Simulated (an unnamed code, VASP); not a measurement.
**Al3Cu: VASP beside the unnamed code**

```
CELL_PARAMETERS angstrom
2.80298 0.00000 0.00000
0.00000 2.80298 0.00000
0.00000 0.00000 7.67580
ATOMIC_POSITIONS crystal
Al 0.00000 0.00000 0.50000
Al 0.50000 0.50000 0.22278
Al 0.50000 0.50000 0.77722
Cu 0.00000 0.00000 0.00000
```

Alike in both runs: task single point; functional PBEsol; k mesh 16 × 16 × 6; occupations gaussian, width 0.1 eV; no spin polarisation.

|  | VASP | unnamed code |
| --- | --- | --- |
| version | VASP 6.6.1 | unnamed code |
| potentials or method | VASP PAW PBE potentials, release 64 (Al, Cu), cutoff 520 eV | scalar-relativistic, plane waves, PAW |
| valence electrons in the cell | 20 | 28 |

```tsv
	VASP	unnamed code	unnamed code less VASP
gap on the k mesh at the Fermi level (eV)	none	none	-
pressure (GPa)	-2.5	-2.7	-0.21
rms of the force components (eV/Å)	0.050	0.059	+0.0089
```

VASP's potentials were made for PBE, not for PBEsol. Atom by atom the forces differ by 0.009 eV/Å (rms over components). A gap of «none» marks a metal or a gap that the smearing closes. VASP's potentials hold 20 valence electrons a cell and the unnamed code's 28, so a difference there can come from the potentials and not from the codes.

Time and hardware:

- unnamed code: 92 s of wall time on 1 thread of an Intel Xeon Platinum 8259CL (Skylake/Cascade Lake), started by `dft run input.yaml --threads 1 --pin off --max-ram 2560MiB --backend cpu --events-out ev --progress --plain --runs-dir out`.

Each time is that of a single run on a host shared with other jobs, which can slow it. A run may also have computed things that aren't shown. The unnamed code was a development build.
